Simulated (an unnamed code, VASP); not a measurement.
## Two plane-wave programs on Hf2CO2

```xyz
5
Lattice="3.2902 0.0000 0.0000 -1.6451 2.8494 0.0000 0.0000 0.0000 25.9000" Properties=species:S:1:pos:R:3 pbc="T T T"
O     1.6451    0.9498   13.8823
O     0.0000    1.8996   18.4613
Hf    0.0000    1.8996   14.7921
Hf    1.6451    0.9498   17.5400
C     0.0000    0.0000   16.1687
```

Alike in both runs: task single point; functional PBE; dispersion D4; k mesh 12 × 12 × 1; occupations gaussian, width 0.04 eV; no spin polarisation.

|  | VASP | unnamed code |
| --- | --- | --- |
| version | VASP 6.6.1 | unnamed code |
| potentials or method | VASP PAW PBE potentials, release 64 (O, Hf_pv, C) | scalar-relativistic, plane waves, PAW |
| plane-wave cutoff (eV) | 520 | 420 |
| valence electrons in the cell | 36 | 68 |

```csv
,VASP,unnamed code,unnamed code less VASP
gap on the k mesh at the Fermi level (eV),1.08,1.05,-0.029
least direct gap on the mesh (eV),2.24,2.21,-0.030
rms of the force components (eV/Å),0.060,0.068,+0.0080
```

VASP's potentials hold 36 valence electrons a cell and the unnamed code's 68, so a difference there can come from the potentials and not from the codes. The unnamed code's warnings: xc potential rough in thin density.

Neither program's run includes spin-orbit coupling.

Cost of the runs:

|  | VASP | unnamed code |
| --- | --- | --- |
| wall time | not given | 13 s |
| run on | 1 core | 2 threads |
| processor | Intel Xeon 8259CL | Intel Xeon Platinum 8259CL (Skylake/Cascade Lake) |
| launch command | `mpirun -np 1 vasp_std > vasp.out` | `dft run input.yaml --threads 2 --pin off --max-ram 5120MiB --backend cpu --events-out ev --progress --plain --runs-dir out` |

Each time is that of a single run on a shared host, so it is rough. A run may also have computed things that aren't shown. The unnamed code was a development build. These times show the scale of the cost.
